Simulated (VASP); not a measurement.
# SmBeB4 (F-43m) in VASP: notebook

SmBeB4 is run at these levels: PBE; tasks: single point.

Everything below comes from runs of VASP 6.6.1. Logs are shortened: lines on timing, memory, paths and dates and some standing lists are left out, and cuts for length are marked.

## Step 1: The cell of the first run

It takes space group F-43m (No. 216, cubic). Conventional cell: a = 6.229 Å, b = 6.229 Å, c = 6.229 Å, α = 90.00°, β = 90.00°, γ = 90.00°. Within 3.4 Å of Sm (site symmetry -43m) lie 12 B at 2.58 Å and 4 Be at 2.70 Å. Within 3.4 Å of Be (site symmetry -43m) lie 12 B at 2.58 Å and 4 Sm at 2.70 Å. B (site symmetry 3m) has 6 B at 2.19 to 2.22 Å and 3 Be at 2.58 Å and 3 Sm at 2.58 Å within 2.9 Å.

The cell was generated, and may not be a known phase.

## Step 2: Single point, PBE

Input file INCAR:

```
SYSTEM = SmBeB4
  PREC = Accurate
  ENCUT = 690
  EDIFF = 1E-6
  ISMEAR = 0
  SIGMA = 0.1
  LREAL = .FALSE.
  LASPH = .TRUE.
  NELM = 300
  ALGO = All
  ISIF = 2
  LWAVE = .FALSE.
  LCHARG = .TRUE.
  GGA = PE
  LVHAR = .TRUE.
  NBANDS = 24
  GGA_COMPAT = .FALSE.
  LMAXMIX = 6
  ISEARCH = 1
  KPAR = 4
```

Input file KPOINTS:

```
Automatic mesh
0
G
  6 6 6
  0 0 0
```

Input file POSCAR:

```
SmBeB4
1.0
    0.0000000000      3.1145481500      3.1145481500
    3.1145481500      0.0000000000      3.1145481500
    3.1145481500      3.1145481500      0.0000000000
Sm Be B
1 1 4
Direct
    0.2500000000      0.2500000000      0.2500000000
    0.0000000000      0.0000000000      0.0000000000
    0.6258700000      0.6258700000      0.1223900000
    0.6258700000      0.1223900000      0.6258700000
    0.1223900000      0.6258700000      0.6258700000
    0.6258700000      0.6258700000      0.6258700000
```

Potentials or basis: VASP PAW PBE potentials, release 64 (Sm, Be, B).

On the command line:

```sh
$ cat potpaw_PBE.64/Sm/POTCAR potpaw_PBE.64/Be/POTCAR potpaw_PBE.64/B/POTCAR > POTCAR
$ mpirun -np 4 vasp_std > vasp.out
```

OUTCAR:

```text
SYSTEM = SmBeB4
   PREC = Accurate
   ENCUT = 690
   EDIFF = 1E-6
   ISMEAR = 0
   LREAL = .FALSE.
   LASPH = .TRUE.
   NELM = 300
   ISIF = 2
   GGA = PE

 ion  position               nearest neighbor table
   1  0.250  0.250  0.250-   4 2.58   5 2.58   3 2.58   5 2.58   3 2.58   4 2.58   5 2.58   3 2.58
                             6 2.58   4 2.58   6 2.58   6 2.58   2 2.70   2 2.70   2 2.70   2 2.70
   2  0.000  0.000  0.000-   1 2.70   1 2.70   1 2.70   1 2.70
   3  0.626  0.626  0.122-   1 2.58   1 2.58   1 2.58
   4  0.626  0.122  0.626-   1 2.58   1 2.58   1 2.58
   5  0.122  0.626  0.626-   1 2.58   1 2.58   1 2.58
   6  0.626  0.626  0.626-   1 2.58   1 2.58   1 2.58

  LATTYP: Found a face centered cubic cell.
 ALAT       =     6.2290963000

  Lattice vectors:

 A1 = (   0.0000000000,   3.1145481500,   3.1145481500)
 A2 = (   3.1145481500,   0.0000000000,   3.1145481500)
 A3 = (   3.1145481500,   3.1145481500,   0.0000000000)

Analysis of symmetry for initial positions (statically):
=====================================================================
 Subroutine PRICEL returns:
 Original cell was already a primitive cell.

 Routine SETGRP: Setting up the symmetry group for a
 face centered cubic supercell.

 Subroutine GETGRP returns: Found 24 space group operations
 (whereof 24 operations were pure point group operations)
 out of a pool of 48 trial point group operations.

The static configuration has the point symmetry T_d .

Analysis of symmetry for dynamics (positions and initial velocities):
=====================================================================
 Subroutine PRICEL returns:
 Original cell was already a primitive cell.

 Routine SETGRP: Setting up the symmetry group for a
 face centered cubic supercell.

 Subroutine GETGRP returns: Found 24 space group operations
 (whereof 24 operations were pure point group operations)
 out of a pool of 48 trial point group operations.

The dynamic configuration has the point symmetry T_d .

 Subroutine INISYM returns: Found 24 space group operations
 (whereof 24 operations are pure point group operations),
 and found     1 'primitive' translations

----------------------------------------------------------------------------------------

                                     Primitive cell

  volume of cell :      60.4248

  direct lattice vectors                    reciprocal lattice vectors
     0.000000000  3.114548150  3.114548150    -0.160536931  0.160536931  0.160536931
     3.114548150  0.000000000  3.114548150     0.160536931 -0.160536931  0.160536931
     3.114548150  3.114548150  0.000000000     0.160536931  0.160536931 -0.160536931

  length of vectors
     4.404636234  4.404636234  4.404636234     0.278058120  0.278058120  0.278058120

  position of ions in fractional coordinates (direct lattice)
     0.250000000  0.250000000  0.250000000
     0.000000000  0.000000000  0.000000000
     0.625870000  0.625870000  0.122390000
     0.625870000  0.122390000  0.625870000
     0.122390000  0.625870000  0.625870000
     0.625870000  0.625870000  0.625870000

  ion indices of the primitive-cell ions
   primitive index   ion index
                 1           1
                 2           2
                 3           3
                 4           4
                 5           5
                 6           6

----------------------------------------------------------------------------------------

 KPOINTS: Automatic mesh

Automatic generation of k-mesh.
 Grid dimensions read from file:
 generate k-points for:    6    6    6

 Generating k-lattice:

  Cartesian coordinates                     Fractional coordinates (reciprocal lattice)
    -0.026756155  0.026756155  0.026756155     0.166666667  0.000000000  0.000000000
     0.026756155 -0.026756155  0.026756155     0.000000000  0.166666667  0.000000000
     0.026756155  0.026756155 -0.026756155     0.000000000  0.000000000  0.166666667

  Length of vectors
     0.046343020  0.046343020  0.046343020

  Shift w.r.t. Gamma in fractional coordinates (k-lattice)
     0.000000000  0.000000000  0.000000000

 Subroutine IBZKPT returns following result:
 ===========================================

 Found     16 irreducible k-points:

 Following reciprocal coordinates:
            Coordinates               Weight
  0.000000  0.000000  0.000000      1.000000
  0.166667  0.000000  0.000000      8.000000
  0.333333  0.000000  0.000000      8.000000
  0.500000  0.000000  0.000000      4.000000
  0.166667  0.166667  0.000000      6.000000
  0.333333  0.166667  0.000000     24.000000
[... 8 lines left out ...]
 -0.333333  0.333333  0.166667     24.000000
 -0.333333  0.500000  0.166667     12.000000
   k-points           NKPTS =     16   k-points in BZ     NKDIM =     16   number of bands    NBANDS=     24
   number of dos      NEDOS =    301   number of ions     NIONS =      6
   total plane-waves  NPLWV =  64000
   dimension x,y,z NGX =    40 NGY =   40 NGZ =   40
   dimension x,y,z NGXF=    80 NGYF=   80 NGZF=   80
   ions per type =               1   1   4
   NGX,Y,Z   is equivalent  to a cutoff of  15.10, 15.10, 15.10 a.u.
   NGXF,Y,Z  is equivalent  to a cutoff of  30.19, 30.19, 30.19 a.u.
 SYSTEM =  SmBeB4
   PREC   = accura    normal or accurate (medium, high low for compatibility)
   ISTART =      0    job   : 0-new  1-cont  2-samecut
   ICHARG =      2    charge: 1-file 2-atom 10-const
   ISPIN  =      1    spin polarized calculation?
   LNONCOLLINEAR =      F non collinear calculations
   LSORBIT =      F    spin-orbit coupling
   LASPH  =      T    aspherical Exc in radial PAW
   ENCUT  =  690.0 eV  50.71 Ry    7.12 a.u.   9.43  9.43  9.43*2*pi/ulx,y,z
   NELM   =    300;   NELMIN=  2; NELMDL= -5     # of ELM steps
   EDIFF  = 0.1E-05   stopping-criterion for ELM
   LREAL  =      F    real-space projection
   EDIFFG = 0.1E-04   stopping-criterion for IOM
   NSW    =      0    number of steps for IOM
   IBRION =     -1    ionic relax: 0-MD 1-quasi-New 2-CG
   NFREE  =      0    steps in history (QN), initial steepest desc. (CG)
   ISIF   =      2    stress and relaxation
   ISYM   =      2    0-nonsym 1-usesym 2-fastsym
   POTIM  = 0.5000    time-step for ionic-motion
   TEBEG  =    0.0;   TEEND  =   0.0 temperature during run
   PSTRESS=    0.0 pullay stress
   NELECT =      30.0000    total number of electrons
   NUPDOWN=      -1.0000    fix difference up-down
   EMIN   =  10.00;   EMAX   =-10.00  energy-range for DOS
   EFERMI =   0.00;   METHOD = LEGACY
   ISMEAR =     0;   SIGMA  =   0.10  broadening in eV -4-tet -1-fermi 0-gaus
   EFERMI_NEDOS =   21; number of points for ismear=-14 and -15
   IALGO  =     58    algorithm
   IMIX   =      4    mixing-type and parameters
     AMIX     =   0.40;   BMIX     =  1.00
     AMIX_MAG =   1.60;   BMIX_MAG =  1.00
  volume/ion in A,a.u.               =      10.07        67.96
  Fermi-wavevector in a.u.,A,eV,Ry     =   1.296314  2.449678 22.863637  1.680430
  Thomas-Fermi vector in A             =   2.427778
   LORBIT       =      0    0 simple, 1 ext, 2 COOP (PROOUT), +10 PAW based schemes
   GGA     = PE    functional components
   LHFCALC =     F    Hartree Fock is set to
   AEXX    =    0.0000 exact exchange contribution
   IVDW    =     0    specifies the selected vdW correction
   LEPSILON=     F    determine dielectric tensor
   LRPA    =     F    only Hartree local field effects (RPA)
 non-spin polarized calculation
 Gauss-broadening in eV      SIGMA  =   0.10
  energy-cutoff  :      690.00
  volume of cell :       60.42
 maximum number of plane-waves:      2511
 NGX is ok and might be reduce to    40

 number of electron      30.0000002 magnetization

 Free energy of the ion-electron system (eV)
  ---------------------------------------------------
  ext. energy  EPLUGINS =         0.00000000
  ---------------------------------------------------
  free energy    TOTEN  =       -30.64325685 eV

  energy without entropy =      -30.56940344  energy(sigma->0) =      -30.60633014

 E-fermi :   6.0797     XC(G=0): -11.8293

 val. band max:        6.0757341909   @ k =  -0.1667   0.1667   0.0000
 cond. band min:       6.0886493772   @ k =   0.5000   0.0000   0.0000
 fundamental gap:      0.0129151863
 Fermi energy:         6.0797459265

 k-point     1 :       0.0000    0.0000    0.0000
  band No.  band energies     occupation
      1     -32.5839      2.00000
      2     -12.4939      2.00000
      3     -12.4939      2.00000
      4     -12.4939      2.00000
      5      -6.2526      2.00000
      6       0.0018      2.00000
[... 16 lines left out ...]
     23      10.8374      0.00000
     24      10.8374      0.00000

 k-point     2 :       0.1667    0.0000    0.0000
  band No.  band energies     occupation
      1     -32.5803      2.00000
      2     -12.6321      2.00000
      3     -12.5099      2.00000
      4     -12.5099      2.00000
      5      -5.8495      2.00000
      6      -0.8084      2.00000
[... 16 lines left out ...]
     23       9.7924      0.00000
     24      10.5921      0.00000

 k-point     3 :       0.3333    0.0000    0.0000
  band No.  band energies     occupation
      1     -32.5732      2.00000
      2     -12.8822      2.00000
      3     -12.5415      2.00000
      4     -12.5415      2.00000
      5      -4.8593      2.00000
      6      -2.1406      2.00000
[... 16 lines left out ...]
     23       9.8864      0.00000
     24       9.8877      0.00000
[... 298 lines left out ...]
 k-point    15 :      -0.3333    0.3333    0.1667
  band No.  band energies     occupation
      1     -32.5660      2.00000
      2     -12.8828      2.00000
      3     -12.7412      2.00000
      4     -12.6300      2.00000
      5      -3.7746      2.00000
      6      -2.8883      2.00000
[... 16 lines left out ...]
     23       9.9831      0.00000
     24      11.1679      0.00000

 k-point    16 :      -0.3333    0.5000    0.1667
  band No.  band energies     occupation
      1     -32.5649      2.00000
      2     -12.8803      2.00000
      3     -12.7330      2.00000
      4     -12.6796      2.00000
      5      -3.9321      2.00000
      6      -2.7435      2.00000
[... 16 lines left out ...]
     23       9.9156      0.00000
     24      10.1482      0.00000

------------------------ aborting loop because EDIFF is reached ----------------------------------------

  FORCE on cell =-STRESS in cart. coord.  units (eV):
  Direction    XX          YY          ZZ          XY          YZ          ZX
  --------------------------------------------------------------------------------------
  -------------------------------------------------------------------------------------
  Total       -4.6732827     -4.6732827     -4.6732827      0.0000000     -0.0000000      0.0000000
  in kB     -123.9131782   -123.9131782   -123.9131782      0.0000000     -0.0000000      0.0000000
  external PRESSURE =    -123.9131782 kB  Pullay stress =       0.0000000 kB

 VOLUME and BASIS-vectors are now :
 -----------------------------------------------------------------------------
  energy-cutoff  :      690.00
  volume of cell :       60.42
      direct lattice vectors                 reciprocal lattice vectors
     0.000000000  3.114548150  3.114548150    -0.160536931  0.160536931  0.160536931
     3.114548150  0.000000000  3.114548150     0.160536931 -0.160536931  0.160536931
     3.114548150  3.114548150  0.000000000     0.160536931  0.160536931 -0.160536931

 POSITION                                       TOTAL-FORCE (eV/Angst)
 -----------------------------------------------------------------------------------
      1.55727      1.55727      1.55727        -0.000000     -0.000000     -0.000000
      0.00000      0.00000      0.00000        -0.000000     -0.000000     -0.000000
      2.33049      2.33049      3.89860         0.013553      0.013553     -0.013553
      2.33049      3.89860      2.33049         0.013553     -0.013553      0.013553
      3.89860      2.33049      2.33049        -0.013553      0.013553      0.013553
      3.89860      3.89860      3.89860        -0.013553     -0.013553     -0.013553
 -----------------------------------------------------------------------------------
    total drift:                                0.000000      0.000000      0.000000

  FREE ENERGIE OF THE ION-ELECTRON SYSTEM (eV)
  ---------------------------------------------------
  free  energy   TOTEN  =       -30.6432568505 eV

  energy  without entropy=      -30.5694054744  energy(sigma->0) =      -30.60633116
```

Run time: 8.7 min. Hardware: 4 MPI ranks of AMD EPYC 7R43 (Zen 3), shared host; peak memory 0.24 GiB.

Results:

```
Free energy            : -30.6433 eV
Pressure               : -12.4 GPa
Largest force          : 0.023 eV/Å
Band gap on the k mesh : zero (bands 15 and 16 overlap by 0.13 eV)
```

Forces in eV/Å, atoms in the order of the input:
```
Sm   0.000  0.000  0.000
Be   0.000  0.000  0.000
B    0.014  0.014 -0.014
B    0.014 -0.014  0.014
B   -0.014  0.014  0.014
B   -0.014 -0.014 -0.014
```

Caveat: the cell stands under tension; spin-orbit coupling is left out, which moves the levels of the heavy elements; semilocal functionals describe open f shells poorly, which spoils levels, moments and volumes. Spin polarisation is off, so any magnetic state and its effect on volume and gap are missing.

## Step 3: Single point, PBE

This run uses another cell than the first one, of 11.05 Å³/atom.

Input file INCAR:

```
SYSTEM = SmBeB4
ALGO     = Normal         ! electronic algorithm
EDIFF    = 1E-6           ! SCF threshold, eV
ENCUT    = 600            ! plane-wave cutoff, eV
GGA      = PE             ! functional
GGA_COMPAT= .False.      
ISIF     = 2              ! what is computed and relaxed
ISMEAR   = 0              ! smearing method
LASPH    = .True.         ! aspherical terms in the spheres
LCHARG   = .False.        ! write CHGCAR
LMAXMIX  = 6              ! l up to which the mixer works
LREAL    = .False.        ! projectors in reciprocal space
LWAVE    = .False.        ! write WAVECAR
NBANDS   = 24             ! bands
NELM     = 200            ! most SCF steps
PREC     = Accurate       ! precision mode
SIGMA    = 0.1            ! smearing width, eV
```

Input file KPOINTS:

```
k-points
0
Gamma
  10 10 10
  0 0 0
```

Input file POSCAR:

```
SmBeB4
1.0
    0.0000000000      3.2126140848      3.2126140848
    3.2126140848      0.0000000000      3.2126140848
    3.2126140848      3.2126140848      0.0000000000
Sm Be B
1 1 4
Direct
    0.2500000000      0.2500000000      0.2500000000
    0.0000000000      0.0000000000      0.0000000000
    0.6524196250      0.6524196250      0.0427411251
    0.6524196250      0.0427411251      0.6524196250
    0.0427411251      0.6524196250      0.6524196250
    0.6524196250      0.6524196250      0.6524196250
```

Potentials or basis: VASP PAW PBE potentials, release 64 (Sm, Be, B).

On the command line:

```sh
$ cat potpaw_PBE.64/Sm/POTCAR potpaw_PBE.64/Be/POTCAR potpaw_PBE.64/B/POTCAR > POTCAR
$ mpirun -np 1 vasp_std > vasp.out
```

OUTCAR:

```text
SYSTEM = SmBeB4
   EDIFF = 1E-6
   ENCUT = 600
   GGA = PE
   ISIF = 2
   ISMEAR = 0
   LASPH = .True.
   LREAL = .False.
   NELM = 200
   PREC = Accurate

 ion  position               nearest neighbor table
   1  0.250  0.250  0.250-   4 2.73   5 2.73   3 2.73   5 2.73   3 2.73   4 2.73   6 2.73   6 2.73
                             6 2.73   3 2.73   4 2.73   5 2.73   2 2.78   2 2.78   2 2.78   2 2.78
   2  0.000  0.000  0.000-   1 2.78   1 2.78   1 2.78   1 2.78
   3  0.652  0.652  0.043-   4 1.77   5 1.77   6 1.77   1 2.73   1 2.73   1 2.73
   4  0.652  0.043  0.652-   3 1.77   5 1.77   6 1.77   1 2.73   1 2.73   1 2.73
   5  0.043  0.652  0.652-   3 1.77   4 1.77   6 1.77   1 2.73   1 2.73   1 2.73
   6  0.652  0.652  0.652-   3 1.77   4 1.77   5 1.77   1 2.73   1 2.73   1 2.73

  LATTYP: Found a face centered cubic cell.
 ALAT       =     6.4252281696

  Lattice vectors:

 A1 = (   0.0000000000,   3.2126140848,   3.2126140848)
 A2 = (   3.2126140848,   0.0000000000,   3.2126140848)
 A3 = (   3.2126140848,   3.2126140848,   0.0000000000)

Analysis of symmetry for initial positions (statically):
=====================================================================
[... 179 lines left out ...]

 E-fermi :   4.9853     XC(G=0): -11.2959

 val. band max:        4.9828296855   @ k =   0.4000   0.3000   0.0000
 cond. band min:       4.9976231231   @ k =   0.5000   0.4000   0.1000
 fundamental gap:      0.0147934375
 Fermi energy:         4.9852563542

 k-point     1 :       0.0000    0.0000    0.0000
  band No.  band energies     occupation
      1     -33.7865      2.00000
      2     -13.5405      2.00000
      3     -13.5405      2.00000
      4     -13.5405      2.00000
      5      -8.2866      2.00000
      6      -0.7811      2.00000
[... 637 lines left out ...]
     23       7.7292      0.00000
     24       8.7827      0.00000

 [... further k-points ...]
[... 5 lines left out ...]
  --------------------------------------------------------------------------------------
  -------------------------------------------------------------------------------------
  Total       -3.7095311     -3.7095311     -3.7095311      0.0000000     -0.0000000      0.0000000
  in kB      -89.6239185    -89.6239185    -89.6239185      0.0000000     -0.0000000      0.0000000
  external PRESSURE =     -89.6239185 kB  Pullay stress =       0.0000000 kB

 VOLUME and BASIS-vectors are now :
 -----------------------------------------------------------------------------
  energy-cutoff  :      600.00
  volume of cell :       66.31
      direct lattice vectors                 reciprocal lattice vectors
     0.000000000  3.212614085  3.212614085    -0.155636496  0.155636496  0.155636496
     3.212614085  0.000000000  3.212614085     0.155636496 -0.155636496  0.155636496
     3.212614085  3.212614085  0.000000000     0.155636496  0.155636496 -0.155636496

 POSITION                                       TOTAL-FORCE (eV/Angst)
 -----------------------------------------------------------------------------------
      1.60631      1.60631      1.60631        -0.000000     -0.000000     -0.000000
      0.00000      0.00000      0.00000        -0.000000     -0.000000     -0.000000
      2.23328      2.23328      4.19194         0.088659      0.088659     -0.088659
      2.23328      4.19194      2.23328         0.088659     -0.088659      0.088659
      4.19194      2.23328      2.23328        -0.088659      0.088659      0.088659
      4.19194      4.19194      4.19194        -0.088659     -0.088659     -0.088659
 -----------------------------------------------------------------------------------
    total drift:                               -0.000000     -0.000000     -0.000000

  FREE ENERGIE OF THE ION-ELECTRON SYSTEM (eV)
  ---------------------------------------------------
  free  energy   TOTEN  =       -30.9146512234 eV

  energy  without entropy=      -30.8527500907  energy(sigma->0) =      -30.88370066
```

stdout:

```text
POSCAR found type information on POSCAR SmBeB
 POSCAR found :  3 types and       6 ions
 scaLAPACK will be used
 LDA part: xc-table for (Slater+PW92), standard interpolation
 POSCAR, INCAR and KPOINTS ok, starting setup
 FFT: planning ... GRIDC
 FFT: planning ... GRID_SOFT
 FFT: planning ... GRID
 WAVECAR not read
 entering main loop
```

It took 8.9 min on 1 thread of Intel Xeon 8481C, shared host; peak memory 0.28 GiB.

What came out:

```
Free energy            : -30.9147 eV
Pressure               : -9.0 GPa
Largest force          : 0.154 eV/Å
Band gap on the k mesh : zero (bands 15 and 16 overlap by 0.03 eV)
```

Forces in eV/Å, atoms in the order of the input:
```
Sm   0.000  0.000  0.000
Be   0.000  0.000  0.000
B    0.089  0.089 -0.089
B    0.089 -0.089  0.089
B   -0.089  0.089  0.089
B   -0.089 -0.089 -0.089
```

Caveat: the cell stands under tension; spin-orbit coupling is left out, which moves the levels of the heavy elements; semilocal functionals describe open f shells poorly, which spoils levels, moments and volumes.
